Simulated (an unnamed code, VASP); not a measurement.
## Two plane-wave programs on AlNi3

```xyz
4
Lattice="3.5231 0.0000 0.0000 0.0000 3.5231 0.0000 0.0000 0.0000 3.5231" Properties=species:S:1:pos:R:3 pbc="T T T"
Ni    1.7615    1.7615    0.0000
Ni    1.7615    0.0000    1.7615
Ni    0.0000    1.7615    1.7615
Al    0.0000    0.0000    0.0000
```

Alike in both runs: task single point; functional PBE; k mesh 6 × 6 × 6; occupations fermi-dirac, width 0.05 eV; collinear spin; fixed moment 4.5 μB.

```csv
,VASP,unnamed code
version,VASP 6.6.1,unnamed code
potentials or method,"VASP PAW PBE potentials, release 64 (Ni_sv_GW, Al)",unnamed-code PAW
plane-wave cutoff (eV),690,420
valence electrons in the cell,57,57
```

The unnamed code gave:

```
pressure (GPa)                                                : 22.5
net moment per atom (μB)                                      : 1.12
size of the moment on the site where the two differ most (μB) : 0.20
```

Question: What did VASP give for the same quantities?

Answer: Pressure (GPa): 21.7; net moment per atom (μB): 1.12; size of the moment on the site where the two differ most (μB): 0.14.

Site moments also hang on the region over which each program counts them.

How long it took:

- unnamed code: 2.5 s of wall time on 2 threads of an Intel Xeon Platinum 8259CL (Skylake/Cascade Lake), started by `dft run input.yaml --threads 2 --pin off --max-ram 5632MiB --backend cpu --events-out ev --progress --plain --runs-dir out`.

Each time is that of a single run on a host shared with other jobs, which can slow it. A run may also have computed things that aren't shown. The unnamed code was a development build.
